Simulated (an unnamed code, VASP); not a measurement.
Li2O: VASP beside the unnamed code

```xyz
3
Lattice="0.0000 2.2373 2.4610 2.2373 0.0000 2.4610 2.2373 2.2373 0.0000" Properties=species:S:1:pos:R:3 pbc="T T T"
Li    1.1186    1.1186    1.2305
Li    3.3559    3.3559    3.6915
O     0.0000    0.0000    0.0000
```

Alike in both runs: task single point; functional PBE; k mesh 10 × 10 × 10; occupations gaussian, width 0.05 eV; no spin polarisation.

|  | VASP | unnamed code |
| --- | --- | --- |
| version | VASP 6.6.1 | unnamed code |
| potentials or method | VASP PAW PBE potentials, release 64 (Li_sv, O) | scalar-relativistic, plane waves, PAW |
| plane-wave cutoff (eV) | 750 | 420 |
| valence electrons in the cell | 12 | 12 |

|  | VASP | unnamed code | unnamed code less VASP |
| --- | --- | --- | --- |
| gap on the k mesh at the Fermi level (eV) | 4.76 | 4.77 | +0.012 |
| least direct gap on the mesh (eV) | 5.15 | 5.15 | -0.002 |
| pressure (GPa) | 0.0 | 0.3 | +0.33 |
| traceless stress, the component that is largest in VASP (GPa) | -12.64 | -12.66 | -0.015 |

Time and hardware:

- unnamed code: 2.4 s of wall time on 1 thread of an Arm Neoverse N1, started by `dft run input.yaml --threads 1 --pin off --max-ram 2560MiB --backend cpu --events-out ev --progress --plain --runs-dir out`.

Each run was timed once on a shared host, so it is rough. A time includes anything else that the run computed. The unnamed code was a development build. These times show the scale of the cost.
